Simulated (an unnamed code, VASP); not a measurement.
## Si16Au: VASP beside the unnamed code

```
Si Au
1.0
     0.00000    5.43000    5.43000
     5.43000    0.00000    5.43000
     5.43000    5.43000    0.00000
Si Au
16 1
Direct
  0.01215 0.97068 0.01155
  0.12673 0.11218 0.12608
  0.01308 0.99831 0.49740
  0.15466 0.11286 0.61189
  0.98572 0.48602 0.98503
  0.10922 0.60954 0.10847
  0.01225 0.51249 0.46961
  0.12672 0.62701 0.61121
  0.49804 0.99833 0.01239
  0.61255 0.11287 0.15396
  0.51571 0.01605 0.51502
  0.63920 0.13953 0.63852
  0.47036 0.51245 0.01160
  0.61188 0.62703 0.12609
  0.49802 0.51342 0.49740
  0.61257 0.65498 0.61191
  0.81212 0.31245 0.81141
```

Alike in both runs: functional r2SCAN; k mesh 2 × 2 × 2; occupations gaussian, width 0.02 eV; collinear spin.

The unnamed code relaxed the structure, and its values are those at the end. VASP's run is a single point on that final structure, the one shown.

|  | VASP | unnamed code |
| --- | --- | --- |
| version | VASP 6.6.1 | unnamed code |
| potentials or method | VASP PAW PBE potentials, release 64 (Si, Au) | scalar-relativistic, plane waves, PAW |
| plane-wave cutoff (eV) | 520 | 500 |
| valence electrons in the cell | 75 | 83 |

|  | VASP | unnamed code | unnamed code less VASP |
| --- | --- | --- | --- |
| rms of the force components (eV/Å) | 0.012 | 0.012 | -0.0005 |
| net moment per atom (μB) | 0.01 | 0.01 | 0.000 |

VASP's potentials were made for PBE, not for r2SCAN. VASP's potentials hold 75 valence electrons a cell and the unnamed code's 83, so a difference there can come from the potentials and not from the codes.

The k mesh is coarse, so the values compare programs but aren't converged. Spin-orbit coupling is off throughout.

Run times:

|  | VASP | unnamed code |
| --- | --- | --- |
| wall time | not given | 150 s |
| run on | 1 core | 4 threads |
| processor | Intel Xeon 8259CL | Arm Neoverse V2 |
| launch command | `mpirun -np 1 vasp_std > vasp.out` | `dft run input.yaml --threads 4 --pin off --max-ram 10240MiB --backend cpu --events-out ev --progress --plain --runs-dir out` |

Each time is that of a single run on a host shared with other jobs, which can slow it. The unnamed code's time covers its whole relaxation, of 5 steps. The unnamed code was a development build. These times show the scale of the cost.
